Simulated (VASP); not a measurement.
Set up this calculation in VASP 6.6.1, as the native input.

| Item | Value |
| --- | --- |
| Task | single point |
| Functional | PBE |
| Dispersion | D4 |
| Potentials or basis | VASP PAW PBE potentials, release 64 (H) |
| Cutoff | 400 eV |
| k mesh | 1 × 1 × 1 |
| Occupations | gaussian, width 0.02 eV |
| Spin | no spin polarisation |
| Dipole correction | no |
| Further INCAR settings | ALGO = Normal; EDIFF = 1e-06; NBANDS = 8; NELMDL = -8 |

The structure of H2 lies in POSCAR:

```
H
1.0
   10.0000000000      0.0000000000      0.0000000000
    0.0000000000     10.0000000000      0.0000000000
    0.0000000000      0.0000000000     10.0000000000
H
2
Direct
    0.5000000000      0.5000000000      0.4690000000
    0.5000000000      0.5000000000      0.5310000000
```

One way to write it, as run:

INCAR

```
SYSTEM = H
ALGO = Normal ; EDIFF = 1E-6
ENCUT = 400 ; GGA = PE
GGA_COMPAT = .False. ; ISIF = 2
ISMEAR = 0 ; IVDW = 13
LASPH = .True. ; LCHARG = .True.
LELF = .True. ; LREAL = .False.
LVHAR = .True. ; LWAVE = .False.
NBANDS = 8 ; NELM = 120
NELMDL = -8 ; PREC = Accurate
SIGMA = 0.02
```

KPOINTS

```
k-points
0
Gamma
  1 1 1
  0 0 0
```

Potentials or basis: VASP PAW PBE potentials, release 64 (H).

Run with:

```console
$ cat potpaw_PBE.64/H/POTCAR > POTCAR
$ mpirun -np 1 vasp_gam > vasp.out
```

Results of the run:

```json
{
  "Largest force": "7.106 eV/Å",
  "Gap between the frontier levels": "10.83 eV",
  "Dispersion energy per atom": "-0.001 eV"
}
```

Run time: 36 s on 1 thread of AMD EPYC 7R43 64-Core Processor (Zen 3) (shared host), peak memory 0.57 GiB.
